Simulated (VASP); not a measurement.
# Zn (P6_3/mmc) in VASP: relaxation of cell and atoms with LDA

Aim: the relaxation of cell and atoms of Zn with LDA.

All numbers are computed with VASP 6.6.1; they aren't measurements. Logs are shortened: lines on timing, memory, paths and dates and some standing lists are left out, and cuts for length are marked.

### 1 The cell of the first run

Symmetry: P6_3/mmc, No. 194, hexagonal system. Conventional cell: a = 2.551 Å, b = 2.551 Å, c = 4.850 Å, α = 90.00°, β = 90.00°, γ = 120.00°. Zn (site symmetry -6m2) has 12 Zn at 2.55 to 2.84 Å within 3.4 Å.

### 2 Relaxation of cell and atoms, LDA

File INCAR:

```
SYSTEM = Zn
ALGO     = All            ! electronic algorithm
EDIFF    = 1E-7           ! SCF threshold, eV
EDIFFG   = -0.001         ! ionic threshold
ENCUT    = 550            ! plane-wave cutoff, eV
GGA      = CA             ! functional
GGA_COMPAT= .FALSE.      
IBRION   = 2              ! ionic algorithm
ISEARCH  = 1            
ISIF     = 3              ! what is computed and relaxed
ISMEAR   = -1             ! smearing method
KPAR     = 4            
LASPH    = .TRUE.         ! aspherical terms in the spheres
LCHARG   = .FALSE.        ! write CHGCAR
LREAL    = .FALSE.        ! projectors in reciprocal space
LWAVE    = .FALSE.        ! write WAVECAR
NELM     = 300            ! most SCF steps
NELMIN   = 4            
NSW      = 80             ! ionic steps
PREC     = Accurate       ! precision mode
SIGMA    = 0.15           ! smearing width, eV
```

File KPOINTS:

```
k-points
0
G
  18 18 10
  0 0 0
```

File POSCAR:

```
Zn
1.0
    2.5509309827      0.0000000000      0.0000000000
   -1.2754654914      2.2091710343      0.0000000000
    0.0000000000      0.0000000000      4.8503847384
Zn
2
Direct
    0.3333333333      0.6666666667      0.2500000000
    0.6666666667      0.3333333333      0.7500000000
```

Potentials or basis: VASP PAW LDA potentials, release 64 (Zn).

Run with:

```console
$ cat potpaw_LDA.64/Zn/POTCAR > POTCAR
$ mpirun -np 4 vasp_std > vasp.out
```

OUTCAR:

```text
SYSTEM = Zn
   EDIFF = 1E-7
   EDIFFG = -0.001
   ENCUT = 550
   GGA = CA
   IBRION = 2
   ISIF = 3
   ISMEAR = -1
   LASPH = .TRUE.
   LREAL = .FALSE.
   NELM = 300
   NELMIN = 4
   NSW = 80
   PREC = Accurate

 ion  position               nearest neighbor table
   1  0.333  0.667  0.250-   2 2.84   2 2.84   2 2.84   2 2.84   2 2.84   2 2.84
   2  0.667  0.333  0.750-   1 2.84   1 2.84   1 2.84   1 2.84   1 2.84   1 2.84

  LATTYP: Found a hexagonal cell.
 ALAT       =     2.5509309827
 C/A-ratio  =     1.9014174712

  Lattice vectors:

 A1 = (   2.5509309827,   0.0000000000,   0.0000000000)
 A2 = (  -1.2754654914,   2.2091710343,   0.0000000000)
 A3 = (   0.0000000000,   0.0000000000,   4.8503847384)

Analysis of symmetry for initial positions (statically):
=====================================================================
 Subroutine PRICEL returns:
 Original cell was already a primitive cell.

 Routine SETGRP: Setting up the symmetry group for a
 hexagonal supercell.

 Subroutine GETGRP returns: Found 24 space group operations
 (whereof 12 operations were pure point group operations)
 out of a pool of 24 trial point group operations.

The static configuration has the point symmetry D_3d.
 The point group associated with its full space group is D_6h.

Analysis of symmetry for dynamics (positions and initial velocities):
=====================================================================
 Subroutine PRICEL returns:
 Original cell was already a primitive cell.

 Routine SETGRP: Setting up the symmetry group for a
 hexagonal supercell.

 Subroutine GETGRP returns: Found 24 space group operations
 (whereof 12 operations were pure point group operations)
 out of a pool of 24 trial point group operations.

The dynamic configuration has the point symmetry D_3d.
 The point group associated with its full space group is D_6h.

 Subroutine INISYM returns: Found 24 space group operations
 (whereof 12 operations are pure point group operations),
 and found     1 'primitive' translations

----------------------------------------------------------------------------------------

                                     Primitive cell

  volume of cell :      27.3341

  direct lattice vectors                    reciprocal lattice vectors
     2.550930983  0.000000000  0.000000000     0.392013742  0.226329239  0.000000000
    -1.275465491  2.209171034  0.000000000     0.000000000  0.452658479  0.000000000
     0.000000000  0.000000000  4.850384738     0.000000000  0.000000000  0.206169212

  length of vectors
     2.550930983  2.550930983  4.850384738     0.452658479  0.452658479  0.206169212

  position of ions in fractional coordinates (direct lattice)
     0.333333333  0.666666667  0.250000000
     0.666666667  0.333333333  0.750000000

  ion indices of the primitive-cell ions
   primitive index   ion index
                 1           1
                 2           2

----------------------------------------------------------------------------------------

 KPOINTS: k-points

Automatic generation of k-mesh.
 Grid dimensions read from file:
 generate k-points for:   18   18   10

 Generating k-lattice:

  Cartesian coordinates                     Fractional coordinates (reciprocal lattice)
     0.021778541  0.012573847  0.000000000     0.055555556  0.000000000  0.000000000
     0.000000000  0.025147693  0.000000000     0.000000000  0.055555556  0.000000000
     0.000000000  0.000000000  0.020616921     0.000000000  0.000000000  0.100000000

  Length of vectors
     0.025147693  0.025147693  0.020616921

  Shift w.r.t. Gamma in fractional coordinates (k-lattice)
     0.000000000  0.000000000  0.000000000

 Subroutine IBZKPT returns following result:
 ===========================================

 Found    222 irreducible k-points:

 Following reciprocal coordinates:
            Coordinates               Weight
  0.000000  0.000000  0.000000      1.000000
  0.055556  0.000000  0.000000      6.000000
  0.111111  0.000000  0.000000      6.000000
  0.166667  0.000000  0.000000      6.000000
  0.222222  0.000000  0.000000      6.000000
  0.277778  0.000000  0.000000      6.000000
[... 16 lines left out ...]
  0.333333  0.111111  0.000000     12.000000
  0.388889  0.111111  0.000000     12.000000
 [... further k-points ...]
   k-points           NKPTS =    222   k-points in BZ     NKDIM =    222   number of bands    NBANDS=     16
   number of dos      NEDOS =    301   number of ions     NIONS =      2
   total plane-waves  NPLWV =  16000
   dimension x,y,z NGX =    20 NGY =   20 NGZ =   40
   dimension x,y,z NGXF=    40 NGYF=   40 NGZF=   80
   ions per type =               2
   NGX,Y,Z   is equivalent  to a cutoff of  13.03, 13.03, 13.71 a.u.
   NGXF,Y,Z  is equivalent  to a cutoff of  26.07, 26.07, 27.42 a.u.
 SYSTEM =  Zn
   PREC   = accura    normal or accurate (medium, high low for compatibility)
   ISTART =      0    job   : 0-new  1-cont  2-samecut
   ICHARG =      2    charge: 1-file 2-atom 10-const
   ISPIN  =      1    spin polarized calculation?
   LNONCOLLINEAR =      F non collinear calculations
   LSORBIT =      F    spin-orbit coupling
   LASPH  =      T    aspherical Exc in radial PAW
   ENCUT  =  550.0 eV  40.42 Ry    6.36 a.u.   4.88  4.88  9.28*2*pi/ulx,y,z
   NELM   =    300;   NELMIN=  4; NELMDL= -5     # of ELM steps
   EDIFF  = 0.1E-06   stopping-criterion for ELM
   LREAL  =      F    real-space projection
   EDIFFG = -.1E-02   stopping-criterion for IOM
   NSW    =     80    number of steps for IOM
   IBRION =      2    ionic relax: 0-MD 1-quasi-New 2-CG
   NFREE  =      1    steps in history (QN), initial steepest desc. (CG)
   ISIF   =      3    stress and relaxation
   ISYM   =      2    0-nonsym 1-usesym 2-fastsym
   POTIM  = 0.5000    time-step for ionic-motion
   TEBEG  =    0.0;   TEEND  =   0.0 temperature during run
   PSTRESS=    0.0 pullay stress
   NELECT =      24.0000    total number of electrons
   NUPDOWN=      -1.0000    fix difference up-down
   EMIN   =  10.00;   EMAX   =-10.00  energy-range for DOS
   EFERMI =   0.00;   METHOD = LEGACY
   ISMEAR =    -1;   SIGMA  =   0.15  broadening in eV -4-tet -1-fermi 0-gaus
   EFERMI_NEDOS =   21; number of points for ismear=-14 and -15
   IALGO  =     58    algorithm
   IMIX   =      4    mixing-type and parameters
     AMIX     =   0.40;   BMIX     =  1.00
     AMIX_MAG =   1.60;   BMIX_MAG =  1.00
  volume/ion in A,a.u.               =      13.67        92.23
  Fermi-wavevector in a.u.,A,eV,Ry     =   1.567631  2.962393 33.435866  2.457467
  Thomas-Fermi vector in A             =   2.669782
   LORBIT       =      0    0 simple, 1 ext, 2 COOP (PROOUT), +10 PAW based schemes
   GGA     = CA    functional components
   LHFCALC =     F    Hartree Fock is set to
   AEXX    =    0.0000 exact exchange contribution
   IVDW    =     0    specifies the selected vdW correction
   LEPSILON=     F    determine dielectric tensor
   LRPA    =     F    only Hartree local field effects (RPA)
 conjugate gradient relaxation of ions
 non-spin polarized calculation
  energy-cutoff  :      550.00
  volume of cell :       27.33
 maximum number of plane-waves:       825
 NGX is ok and might be reduce to    20

--------------------------------------- Ionic step        1  -------------------------------------------

 number of electron      23.9999969 magnetization

 Free energy of the ion-electron system (eV)
  ---------------------------------------------------
  ext. energy  EPLUGINS =         0.00000000
  ---------------------------------------------------
  free energy    TOTEN  =        -3.76843738 eV

  energy without entropy =       -3.74411974  energy(sigma->0) =       -3.75627856

------------------------ aborting loop because EDIFF is reached ----------------------------------------

  FORCE on cell =-STRESS in cart. coord.  units (eV):
  Direction    XX          YY          ZZ          XY          YZ          ZX
  --------------------------------------------------------------------------------------
  -------------------------------------------------------------------------------------
  Total        0.1767383      0.1767383      0.0731930     -0.0000000     -0.0000000      0.0000000
  in kB       10.3594558     10.3594558      4.2901840     -0.0000000     -0.0000000      0.0000000
  external PRESSURE =       8.3363652 kB  Pullay stress =       0.0000000 kB
[... 237 lines left out ...]
  energy  without entropy=       -3.7441207312  energy(sigma->0) =       -3.75657927

--------------------------------------- Ionic step        8  -------------------------------------------

 number of electron      23.9999969 magnetization

 Free energy of the ion-electron system (eV)
  ---------------------------------------------------
  ext. energy  EPLUGINS =         0.00000000
  ---------------------------------------------------
  free energy    TOTEN  =        -3.76903844 eV

  energy without entropy =       -3.74413935  energy(sigma->0) =       -3.75658890

 E-fermi :   3.6233     XC(G=0): -12.4207

 val. band max:        3.5920372373   @ k =   0.3333   0.2778   0.5000
 cond. band min:       3.6970238201   @ k =   0.1667   0.0000   0.2000
 fundamental gap:      0.1049865827
 Fermi energy:         3.6232962863

 k-point     1 :       0.0000    0.0000    0.0000
  band No.  band energies     occupation
      1      -7.5999      2.00000
      2      -5.5865      2.00000
      3      -4.7252      2.00000
      4      -4.4198      2.00000
      5      -4.4198      2.00000
      6      -4.3647      2.00000
[... 8 lines left out ...]
     15      21.3987      0.00000
     16      22.7472      0.00000
[... 420 lines left out ...]
  band No.  band energies     occupation
      1      -5.1939      2.00000
      2      -5.0910      2.00000
      3      -4.9622      2.00000
      4      -4.4357      2.00000
      5      -4.2459      2.00000
      6      -4.2453      2.00000
[... 8 lines left out ...]
     15       9.5313      0.00000
     16      10.8331      0.00000

 [... further k-points ...]

------------------------ aborting loop because EDIFF is reached ----------------------------------------

  FORCE on cell =-STRESS in cart. coord.  units (eV):
  Direction    XX          YY          ZZ          XY          YZ          ZX
  --------------------------------------------------------------------------------------
  -------------------------------------------------------------------------------------
  Total       -0.0009253     -0.0009253      0.0001506      0.0000000     -0.0000000      0.0000000
  in kB       -0.0538495     -0.0538495      0.0087665      0.0000000     -0.0000000      0.0000000
  external PRESSURE =      -0.0329775 kB  Pullay stress =       0.0000000 kB
[... 17 lines left out ...]
  FREE ENERGIE OF THE ION-ELECTRON SYSTEM (eV)
  ---------------------------------------------------
  free  energy   TOTEN  =        -3.7690384446 eV

  energy  without entropy=       -3.7441393487  energy(sigma->0) =       -3.75658890

 reached required accuracy - stopping structural energy minimisation
```

Run time: 57 s. Hardware: 4 MPI ranks of AMD EPYC 9R45 (Zen 5), shared host; peak memory 0.26 GiB.

Results:

* Free energy: -3.7690 eV
* Relaxed volume: 13.76 Å³/atom
* Relaxed cell: a = 2.559 Å, b = 2.559 Å, c = 4.853 Å, α = 90.00°, β = 90.00°, γ = 120.00°
* Space group after relaxing (to 0.1 Å): P6_3/mmc (No. 194)
* Energy gained by relaxing: 0.3 meV/atom
* Ionic steps: 8
* Pressure after relaxing: 0.0 GPa
* Band gap on the k mesh: zero (bands 12 and 13 overlap by 5.03 eV)

The path:
| step | energy change (eV) | largest force (eV/Å) | pressure (GPa) | volume (Å³) |
| --- | --- | --- | --- | --- |
| 1 | 0.0000 | 0.0000 | 0.83 | 27.33 |
| 2 | -0.0005 | 0.0000 | -0.31 | 27.62 |
| 3 | -0.0006 | 0.0000 | -0.01 | 27.54 |
| 4 | -0.0006 | 0.0000 | 0.00 | 27.54 |
| 5 | -0.0006 | 0.0000 | 0.01 | 27.53 |
| 6 | -0.0006 | 0.0000 | 0.02 | 27.53 |
| 7 | -0.0006 | 0.0000 | -0.03 | 27.54 |
| 8 | -0.0006 | 0.0000 | 0.00 | 27.53 |

Final structure:
```
Zn
1.0
     2.55941    0.00000    0.00000
    -1.27971    2.21652    0.00000
     0.00000    0.00000    4.85278
Zn
2
Direct
  0.33333 0.66667 0.25000
  0.66667 0.33333 0.75000
```

The gap in the log of VASP goes by the Fermi energy; the results here count the filled bands.